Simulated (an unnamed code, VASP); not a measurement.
## CoSn3 in VASP and in the unnamed code

File POSCAR:

```
CoSn3
1.0
    4.4922809632      0.0000000000      0.0000000000
    0.0000000000      4.4922809632      0.0000000000
    0.0000000000      0.0000000000      4.4922809632
Sn Co
3 1
Direct
    0.0000000000      0.5000000000      0.5000000000
    0.5000000000      0.0000000000      0.5000000000
    0.5000000000      0.5000000000      0.0000000000
    0.0000000000      0.0000000000      0.0000000000
```

INCAR.step1

```
SYSTEM = CoSn3
ALGO = Normal
EDIFF = 1E-4
ENCUT = 520
GGA = PE
ISMEAR = 0
ISPIN = 2
LASPH = .True.
LCHARG = .False.
LMAXMIX = 4
LREAL = .False.
LWAVE = .True.
MAGMOM = 0 0 0 2
NBANDS = 38
NELM = 150
PREC = Accurate
SIGMA = 0.1
```

The input INCAR.step2:

```
SYSTEM = CoSn3
ALGO = Normal
EDIFF = 1E-6
ENCUT = 520
ISIF = 2
ISMEAR = 0
ISPIN = 2
ISTART = 1
LASPH = .True.
LCHARG = .False.
LMAXMIX = 4
LMIXTAU = .True.
LORBIT = 11
LREAL = .False.
LWAVE = .False.
MAGMOM = 0 0 0 2
METAGGA = R2SCAN
NBANDS = 38
NELM = 150
PREC = Accurate
SIGMA = 0.1
```

File KPOINTS:

```
k-points
0
Gamma
  10 10 10
  0 0 0
```

Input for the unnamed code:

```yaml
crystal:
  lattice:
    - [4.4922809632, 0.0, 0.0]
    - [0.0, 4.4922809632, 0.0]
    - [0.0, 0.0, 4.4922809632]
  atoms:
    - { symbol: Sn, position: [0.0, 0.5, 0.5] }
    - { symbol: Sn, position: [0.5, 0.0, 0.5] }
    - { symbol: Sn, position: [0.5, 0.5, 0.0] }
    - { symbol: Co, position: [0.0, 0.0, 0.0], spin: 2.0 }
basis:
  ecutwfc: 500
kpoints:
  mp_grid: { grid: [10, 10, 10] }
hamiltonian:
  xc: r2scan
scf:
  occupations: { method: gaussian, width: 0.1 }
  lower_state_search: "off"
output:
  forces: true
  stress: true
  eigenvalues: true
  populations: true
magnetization:
  spin_polarized: true
```

Alike in both runs: task single point; functional r2SCAN; k mesh 10 × 10 × 10; occupations gaussian, width 0.1 eV; collinear spin.

```csv
,VASP,unnamed code
version,VASP 6.6.1,unnamed code
potentials or method,"VASP PAW PBE potentials, release 64 (Sn_d, Co), cutoff 520 eV","scalar-relativistic, plane waves, PAW"
valence electrons in the cell,51,59
```

```tsv
	VASP	unnamed code	unnamed code less VASP
gap on the k mesh at the Fermi level (eV)	none	none	-
pressure (GPa)	0.0	0.0	+0.02
net moment per atom (μB)	0.48	0.48	+0.007
size of the moment on the site where the two differ most (μB)	2.00	2.05	+0.046
```

VASP's potentials were made for PBE, not for r2SCAN. Site moments also hang on the region over which each program counts them. A gap of «none» marks a metal or a gap that the smearing closes. With one functional, cell and mesh, what is left measures potentials, basis and numerics. VASP's potentials hold 51 valence electrons a cell and the unnamed code's 59, so a difference there can come from the potentials and not from the codes. The unnamed code's warnings: stability check not made.

Time and hardware:

- unnamed code: 88 s of wall time on 1 thread of an Intel Xeon Platinum 8375C (Ice Lake), started by `dft run input.yaml --threads 1 --pin off --max-ram 2560MiB --backend cpu --events-out ev --progress --plain --runs-dir out`.

Each run was timed once on a host shared with other jobs, which can slow it. A time includes anything else that the run computed. The unnamed code was a development build. These times show the scale of the cost.
